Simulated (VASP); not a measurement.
# CaBr in VASP: further runs

Aim: see how the results for CaBr move with the level of theory and the settings. Levels: RPBE, LDA, PBE. Tasks: single point.

Program: VASP 6.6.1. These are calculated values, not measurements. Logs are shortened: lines on timing, memory, paths and dates and some standing lists are left out, and cuts for length are marked.

## (1) The cell of the first run

It takes space group P-6m2 (No. 187, hexagonal). The conventional cell has a = 3.917 Å, b = 3.917 Å, c = 4.341 Å, α = 90.00°, β = 90.00°, γ = 120.00°. Ca (site symmetry -6m2) has 6 Br at 3.13 Å and 6 Ca at 3.92 Å within 4.1 Å. Within 4.1 Å of Br (site symmetry -6m2) lie 6 Ca at 3.13 Å and 6 Br at 3.92 Å.

## (2) Single point, RPBE

File INCAR:

```
SYSTEM = CaBr
  ALGO = Normal
  EDIFF = 1E-6
  ENCUT = 500
  GGA = RP
  GGA_COMPAT = .FALSE.
  ISIF = 2
  ISMEAR = 1
  LASPH = .TRUE.
  LCHARG = .TRUE.
  LELF = .TRUE.
  LREAL = .FALSE.
  LVHAR = .TRUE.
  LWAVE = .FALSE.
  NBANDS = 16
  NELM = 120
  PREC = Accurate
  SIGMA = 0.1
```

File KPOINTS:

```
k-points
0
G
  3 3 1
  0 0 0
```

File POSCAR:

```
CaBr
1.0
    3.9170223818      0.0000000000      0.0000000000
   -1.9585111909      3.3922408898      0.0000000000
    0.0000000000      0.0000000000      4.3410340000
Ca Br
1 1
Direct
    0.0000000000      0.0000000000      0.0000000000
    0.3333333333      0.6666666667      0.5000000000
```

Potentials or basis: VASP PAW PBE potentials, release 64 (Ca_sv, Br).

The run is started by

```sh
$ cat potpaw_PBE.64/Ca_sv/POTCAR potpaw_PBE.64/Br/POTCAR > POTCAR
$ mpirun -np 1 vasp_std > vasp.out
```

OUTCAR:

```text
SYSTEM = CaBr
   EDIFF = 1E-6
   ENCUT = 500
   GGA = RP
   ISIF = 2
   ISMEAR = 1
   LASPH = .TRUE.
   LREAL = .FALSE.
   NELM = 120
   PREC = Accurate

 ion  position               nearest neighbor table
   1  0.000  0.000  0.000-
   2  0.333  0.667  0.500-

  LATTYP: Found a hexagonal cell.
 ALAT       =     3.9170223818
 C/A-ratio  =     1.1082484543

  Lattice vectors:

 A1 = (   3.9170223818,   0.0000000000,   0.0000000000)
 A2 = (  -1.9585111909,   3.3922408898,   0.0000000000)
 A3 = (   0.0000000000,   0.0000000000,   4.3410340000)

Analysis of symmetry for initial positions (statically):
=====================================================================
 Subroutine PRICEL returns:
 Original cell was already a primitive cell.

 Routine SETGRP: Setting up the symmetry group for a
 hexagonal supercell.

 Subroutine GETGRP returns: Found 12 space group operations
 (whereof 12 operations were pure point group operations)
 out of a pool of 24 trial point group operations.

The static configuration has the point symmetry D_3h.

Analysis of symmetry for dynamics (positions and initial velocities):
=====================================================================
 Subroutine PRICEL returns:
 Original cell was already a primitive cell.

 Routine SETGRP: Setting up the symmetry group for a
 hexagonal supercell.

 Subroutine GETGRP returns: Found 12 space group operations
 (whereof 12 operations were pure point group operations)
 out of a pool of 24 trial point group operations.

The dynamic configuration has the point symmetry D_3h.

 Subroutine INISYM returns: Found 12 space group operations
 (whereof 12 operations are pure point group operations),
 and found     1 'primitive' translations

----------------------------------------------------------------------------------------

                                     Primitive cell

  volume of cell :      57.6814

  direct lattice vectors                    reciprocal lattice vectors
     3.917022382  0.000000000  0.000000000     0.255295963  0.147395193  0.000000000
    -1.958511191  3.392240890  0.000000000     0.000000000  0.294790386  0.000000000
     0.000000000  0.000000000  4.341034000     0.000000000  0.000000000  0.230359864

  length of vectors
     3.917022382  3.917022382  4.341034000     0.294790386  0.294790386  0.230359864

  position of ions in fractional coordinates (direct lattice)
     0.000000000  0.000000000  0.000000000
     0.333333333  0.666666667  0.500000000

  ion indices of the primitive-cell ions
   primitive index   ion index
                 1           1
                 2           2

----------------------------------------------------------------------------------------

 KPOINTS: k-points

Automatic generation of k-mesh.
 Grid dimensions read from file:
 generate k-points for:    3    3    1

 Generating k-lattice:

  Cartesian coordinates                     Fractional coordinates (reciprocal lattice)
     0.085098654  0.049131731  0.000000000     0.333333333  0.000000000  0.000000000
     0.000000000  0.098263462  0.000000000     0.000000000  0.333333333  0.000000000
     0.000000000  0.000000000  0.230359864     0.000000000  0.000000000  1.000000000

  Length of vectors
     0.098263462  0.098263462  0.230359864

  Shift w.r.t. Gamma in fractional coordinates (k-lattice)
     0.000000000  0.000000000  0.000000000

 Subroutine IBZKPT returns following result:
 ===========================================

 Found      3 irreducible k-points:

 Following reciprocal coordinates:
            Coordinates               Weight
  0.000000  0.000000  0.000000      1.000000
  0.333333  0.000000  0.000000      6.000000
  0.333333  0.333333  0.000000      2.000000
   k-points           NKPTS =      3   k-points in BZ     NKDIM =      3   number of bands    NBANDS=     16
   number of dos      NEDOS =    301   number of ions     NIONS =      2
   total plane-waves  NPLWV =  28800
   dimension x,y,z NGX =    30 NGY =   30 NGZ =   32
   dimension x,y,z NGXF=    60 NGYF=   60 NGZF=   64
   ions per type =               1   1
   NGX,Y,Z   is equivalent  to a cutoff of  12.73, 12.73, 12.25 a.u.
   NGXF,Y,Z  is equivalent  to a cutoff of  25.47, 25.47, 24.51 a.u.
 SYSTEM =  CaBr
   PREC   = accura    normal or accurate (medium, high low for compatibility)
   ISTART =      0    job   : 0-new  1-cont  2-samecut
   ICHARG =      2    charge: 1-file 2-atom 10-const
   ISPIN  =      1    spin polarized calculation?
   LNONCOLLINEAR =      F non collinear calculations
   LSORBIT =      F    spin-orbit coupling
   LASPH  =      T    aspherical Exc in radial PAW
   ENCUT  =  500.0 eV  36.75 Ry    6.06 a.u.   7.14  7.14  7.91*2*pi/ulx,y,z
   NELM   =    120;   NELMIN=  2; NELMDL= -5     # of ELM steps
   EDIFF  = 0.1E-05   stopping-criterion for ELM
   LREAL  =      F    real-space projection
   EDIFFG = 0.1E-04   stopping-criterion for IOM
   NSW    =      0    number of steps for IOM
   IBRION =     -1    ionic relax: 0-MD 1-quasi-New 2-CG
   NFREE  =      0    steps in history (QN), initial steepest desc. (CG)
   ISIF   =      2    stress and relaxation
   ISYM   =      2    0-nonsym 1-usesym 2-fastsym
   POTIM  = 0.5000    time-step for ionic-motion
   TEBEG  =    0.0;   TEEND  =   0.0 temperature during run
   PSTRESS=    0.0 pullay stress
   NELECT =      17.0000    total number of electrons
   NUPDOWN=      -1.0000    fix difference up-down
   EMIN   =  10.00;   EMAX   =-10.00  energy-range for DOS
   EFERMI =   0.00;   METHOD = LEGACY
   ISMEAR =     1;   SIGMA  =   0.10  broadening in eV -4-tet -1-fermi 0-gaus
   EFERMI_NEDOS =   21; number of points for ismear=-14 and -15
   IALGO  =     38    algorithm
   IMIX   =      4    mixing-type and parameters
     AMIX     =   0.40;   BMIX     =  1.00
     AMIX_MAG =   1.60;   BMIX_MAG =  1.00
  volume/ion in A,a.u.               =      28.84       194.63
  Fermi-wavevector in a.u.,A,eV,Ry     =   1.089463  2.058787 16.149159  1.186930
  Thomas-Fermi vector in A             =   2.225667
   LORBIT       =      0    0 simple, 1 ext, 2 COOP (PROOUT), +10 PAW based schemes
   GGA     = RP    functional components
   LHFCALC =     F    Hartree Fock is set to
   AEXX    =    0.0000 exact exchange contribution
   IVDW    =     0    specifies the selected vdW correction
   LEPSILON=     F    determine dielectric tensor
   LRPA    =     F    only Hartree local field effects (RPA)
 non-spin polarized calculation
 Methfessel and Paxton  Order N= 1 SIGMA  =   0.10
  energy-cutoff  :      500.00
  volume of cell :       57.68
 maximum number of plane-waves:      1473
 NGX is ok and might be reduce to    30
   NGX = 15   NGY = 15   NGZ = 15

 number of electron      16.9999998 magnetization

 Free energy of the ion-electron system (eV)
  ---------------------------------------------------
  ext. energy  EPLUGINS =         0.00000000
  ---------------------------------------------------
  free energy    TOTEN  =        -5.07057443 eV

  energy without entropy =       -5.05231665  energy(sigma->0) =       -5.06448850

 E-fermi :   4.4791     XC(G=0):  -8.5972

 val. band max:        4.4691846658   @ k =   0.3333   0.0000   0.0000
 cond. band min:       5.4655385007   @ k =   0.0000   0.0000   0.0000
 fundamental gap:      0.9963538349
 Fermi energy:         4.4790853266

 k-point     1 :       0.0000    0.0000    0.0000
  band No.  band energies     occupation
      1     -37.8521      2.00000
      2     -18.7838      2.00000
      3     -18.7740      2.00000
      4     -18.7740      2.00000
      5     -12.5709      2.00000
      6      -0.5644      2.00000
[... 8 lines left out ...]
     15      10.8221      0.00000
     16      11.5298      0.00000

 k-point     2 :       0.3333    0.0000    0.0000
  band No.  band energies     occupation
      1     -37.8450      2.00000
      2     -18.8687      2.00000
      3     -18.7943      2.00000
      4     -18.7694      2.00000
      5     -12.2925      2.00000
      6      -1.5080      2.00000
[... 8 lines left out ...]
     15      10.4009      0.00000
     16      11.2623      0.00000

 k-point     3 :       0.3333    0.3333    0.0000
  band No.  band energies     occupation
      1     -37.8415      2.00000
      2     -18.8692      2.00000
      3     -18.8506      2.00000
      4     -18.7622      2.00000
      5     -12.1472      2.00000
      6      -1.4102      2.00000
[... 8 lines left out ...]
     15      10.1456      0.00000
     16      10.5336      0.00000

------------------------ aborting loop because EDIFF is reached ----------------------------------------

  FORCE on cell =-STRESS in cart. coord.  units (eV):
  Direction    XX          YY          ZZ          XY          YZ          ZX
  --------------------------------------------------------------------------------------
  -------------------------------------------------------------------------------------
  Total        0.3309845      0.3309845      4.1798380      0.0000000     -0.0000000      0.0000000
  in kB        9.1935293      9.1935293    116.1005034      0.0000000     -0.0000000      0.0000000
  external PRESSURE =      44.8291873 kB  Pullay stress =       0.0000000 kB

 VOLUME and BASIS-vectors are now :
 -----------------------------------------------------------------------------
  energy-cutoff  :      500.00
  volume of cell :       57.68
      direct lattice vectors                 reciprocal lattice vectors
     3.917022382  0.000000000  0.000000000     0.255295963  0.147395193  0.000000000
    -1.958511191  3.392240890  0.000000000     0.000000000  0.294790386  0.000000000
     0.000000000  0.000000000  4.341034000     0.000000000  0.000000000  0.230359864

 POSITION                                       TOTAL-FORCE (eV/Angst)
 -----------------------------------------------------------------------------------
      0.00000      0.00000      0.00000         0.000000      0.000000      0.000000
     -0.00000      2.26149      2.17052         0.000000     -0.000000      0.000000
 -----------------------------------------------------------------------------------
    total drift:                                0.000000     -0.000000     -0.000000

  FREE ENERGIE OF THE ION-ELECTRON SYSTEM (eV)
  ---------------------------------------------------
  free  energy   TOTEN  =        -5.0705744287 eV

  energy  without entropy=       -5.0523166484  energy(sigma->0) =       -5.06448850
```

Run time: 3 s. Hardware: 1 thread of AMD EPYC 9R45 (Zen 5), shared host; peak memory 0.13 GiB.

Results:

```yaml
Free_energy: -5.0706 eV
Pressure: 4.5 GPa
Band_gap_on_the_k_mesh: zero (an odd number of electrons rules out a gap without spin polarisation)
```

Caveat: the k points lie up to 1.45 Å⁻¹ apart, too coarse for converged energies and pressures of a metal; the PAW data sets were made with another functional, which shifts forces and pressure a little; an odd number of electrons without spin polarisation forces a metal; a magnetic or distorted state may lie lower.

## (3) Single point, LDA

File INCAR:

```
  PREC = Accurate
  ENCUT = 500
  EDIFF = 1E-6
  ISMEAR = 1
  SIGMA = 0.31
  LREAL = False
  LASPH = True
  NELM = 120
  ALGO = Normal
  ISIF = 2
  LWAVE = False
  LCHARG = False
  GGA = CA
  NBANDS = 16
  GGA_COMPAT = False
```

File KPOINTS:

```
Automatic mesh
0
Gamma
  3 3 1
```

POSCAR is that of step 2.

Potentials or basis: VASP PAW LDA potentials, release 64 (Ca_sv, Br).

The run is started by

```sh
$ cat potpaw_LDA.64/Ca_sv/POTCAR potpaw_LDA.64/Br/POTCAR > POTCAR
$ mpirun -np 1 vasp_std > vasp.out
```

OUTCAR:

```text
PREC = Accurate
   ENCUT = 500
   EDIFF = 1E-6
   ISMEAR = 1
   LREAL = False
   LASPH = True
   NELM = 120
   ISIF = 2
   GGA = CA

 ion  position               nearest neighbor table
   1  0.000  0.000  0.000-
   2  0.333  0.667  0.500-

  LATTYP: Found a hexagonal cell.
 ALAT       =     3.9170223818
 C/A-ratio  =     1.1082484543

  Lattice vectors:

 A1 = (   3.9170223818,   0.0000000000,   0.0000000000)
 A2 = (  -1.9585111909,   3.3922408898,   0.0000000000)
 A3 = (   0.0000000000,   0.0000000000,   4.3410340000)

Analysis of symmetry for initial positions (statically):
=====================================================================
 Subroutine PRICEL returns:
 Original cell was already a primitive cell.

 Routine SETGRP: Setting up the symmetry group for a
 hexagonal supercell.

 Subroutine GETGRP returns: Found 12 space group operations
 (whereof 12 operations were pure point group operations)
 out of a pool of 24 trial point group operations.

The static configuration has the point symmetry D_3h.

Analysis of symmetry for dynamics (positions and initial velocities):
=====================================================================
 Subroutine PRICEL returns:
 Original cell was already a primitive cell.

 Routine SETGRP: Setting up the symmetry group for a
 hexagonal supercell.

 Subroutine GETGRP returns: Found 12 space group operations
 (whereof 12 operations were pure point group operations)
 out of a pool of 24 trial point group operations.

The dynamic configuration has the point symmetry D_3h.

 Subroutine INISYM returns: Found 12 space group operations
 (whereof 12 operations are pure point group operations),
 and found     1 'primitive' translations

----------------------------------------------------------------------------------------

                                     Primitive cell
[... 86 lines left out ...]
   IALGO  =     38    algorithm
   IMIX   =      4    mixing-type and parameters
     AMIX     =   0.40;   BMIX     =  1.00
     AMIX_MAG =   1.60;   BMIX_MAG =  1.00
  volume/ion in A,a.u.               =      28.84       194.63
  Fermi-wavevector in a.u.,A,eV,Ry     =   1.089463  2.058787 16.149159  1.186930
  Thomas-Fermi vector in A             =   2.225667
   LORBIT       =      0    0 simple, 1 ext, 2 COOP (PROOUT), +10 PAW based schemes
   GGA     = CA    functional components
   LHFCALC =     F    Hartree Fock is set to
   AEXX    =    0.0000 exact exchange contribution
   IVDW    =     0    specifies the selected vdW correction
   LEPSILON=     F    determine dielectric tensor
   LRPA    =     F    only Hartree local field effects (RPA)
 non-spin polarized calculation
 Methfessel and Paxton  Order N= 1 SIGMA  =   0.31
  energy-cutoff  :      500.00
  volume of cell :       57.68
 maximum number of plane-waves:      1473
 NGX is ok and might be reduce to    30
   NGX = 15   NGY = 15   NGZ = 15

 number of electron      16.9999998 magnetization

 Free energy of the ion-electron system (eV)
  ---------------------------------------------------
  ext. energy  EPLUGINS =         0.00000000
  ---------------------------------------------------
  free energy    TOTEN  =        -6.63284116 eV

  energy without entropy =       -6.57646478  energy(sigma->0) =       -6.61404904

 E-fermi :   4.1346     XC(G=0):  -9.1356

 val. band max:        4.1038696921   @ k =   0.3333   0.0000   0.0000
 cond. band min:       4.9101887042   @ k =   0.0000   0.0000   0.0000
 fundamental gap:      0.8063190122
 Fermi energy:         4.1346332011

 k-point     1 :       0.0000    0.0000    0.0000
  band No.  band energies     occupation
      1     -37.5016      2.00000
      2     -18.7832      2.00000
      3     -18.7752      2.00000
      4     -18.7752      2.00000
      5     -12.8325      2.00000
      6      -0.7948      2.00000
[... 34 lines left out ...]
      3     -18.8571      2.00000
      4     -18.7595      2.00000
      5     -12.3959      2.00000
      6      -1.7123      2.00000
[... 8 lines left out ...]
     15       9.6412     -0.00000
     16      10.2075     -0.00000

------------------------ aborting loop because EDIFF is reached ----------------------------------------

  FORCE on cell =-STRESS in cart. coord.  units (eV):
  Direction    XX          YY          ZZ          XY          YZ          ZX
  --------------------------------------------------------------------------------------
  -------------------------------------------------------------------------------------
  Total       -1.4428496     -1.4428496      2.0758259      0.0000000      0.0000000     -0.0000000
  in kB      -40.0770464    -40.0770464     57.6587987      0.0000000      0.0000000     -0.0000000
  external PRESSURE =      -7.4984314 kB  Pullay stress =       0.0000000 kB

 VOLUME and BASIS-vectors are now :
 -----------------------------------------------------------------------------
  energy-cutoff  :      500.00
  volume of cell :       57.68
      direct lattice vectors                 reciprocal lattice vectors
     3.917022382  0.000000000  0.000000000     0.255295963  0.147395193  0.000000000
    -1.958511191  3.392240890  0.000000000     0.000000000  0.294790386  0.000000000
     0.000000000  0.000000000  4.341034000     0.000000000  0.000000000  0.230359864

 POSITION                                       TOTAL-FORCE (eV/Angst)
 -----------------------------------------------------------------------------------
      0.00000      0.00000      0.00000         0.000000     -0.000000      0.000000
     -0.00000      2.26149      2.17052        -0.000000      0.000000      0.000000
 -----------------------------------------------------------------------------------
    total drift:                                0.000000     -0.000000     -0.000000

  FREE ENERGIE OF THE ION-ELECTRON SYSTEM (eV)
  ---------------------------------------------------
  free  energy   TOTEN  =        -6.6328411639 eV

  energy  without entropy=       -6.5764647810  energy(sigma->0) =       -6.61404904
```

OSZICAR:

```text
N       E                     dE             d eps       ncg     rms          rms(c)
DAV:   1     0.111261782867E+03    0.11126E+03   -0.74098E+03    96   0.896E+02
DAV:   2    -0.169118589031E+01   -0.11295E+03   -0.10619E+03   120   0.239E+02
DAV:   3    -0.641943389353E+01   -0.47282E+01   -0.46998E+01   120   0.458E+01
DAV:   4    -0.669624283599E+01   -0.27681E+00   -0.27678E+00   144   0.835E+00
DAV:   5    -0.669851832465E+01   -0.22755E-02   -0.22755E-02   128   0.798E-01    0.652E+00
DAV:   6    -0.664523688838E+01    0.53281E-01   -0.68490E-02   120   0.179E+00    0.397E+00
DAV:   7    -0.663430707910E+01    0.10930E-01   -0.82338E-02   120   0.211E+00    0.243E-01
DAV:   8    -0.663282049847E+01    0.14866E-02   -0.66529E-03   128   0.604E-01    0.328E-02
DAV:   9    -0.663283886107E+01   -0.18363E-04   -0.13410E-04   120   0.853E-02    0.225E-02
DAV:  10    -0.663284010305E+01   -0.12420E-05   -0.94807E-06   136   0.204E-02    0.128E-02
DAV:  11    -0.663284117466E+01   -0.10716E-05   -0.20002E-06   112   0.128E-02    0.512E-03
DAV:  12    -0.663284116387E+01    0.10799E-07   -0.14636E-07    56   0.331E-03
   1 F= -.66328412E+01 E0= -.66140490E+01  d E =-.563764E-01
```

It took 1.9 s on 1 thread of AMD EPYC 9R45 (Zen 5), shared host; peak memory 0.11 GiB.

Results:

```
Free energy            : -6.6328 eV
Pressure               : -0.7 GPa
Band gap on the k mesh : zero (an odd number of electrons rules out a gap without spin polarisation)
```

Stress tensor (GPa, compression positive):
```
-4.01  0.00  0.00
 0.00 -4.01  0.00
 0.00  0.00  5.77
```

Caveat: the k points lie up to 1.45 Å⁻¹ apart, too coarse for converged energies and pressures of a metal; so wide a smearing shifts energies and pressures; an odd number of electrons without spin polarisation forces a metal; a magnetic or distorted state may lie lower.

(Part 1 of 2 ends here.)
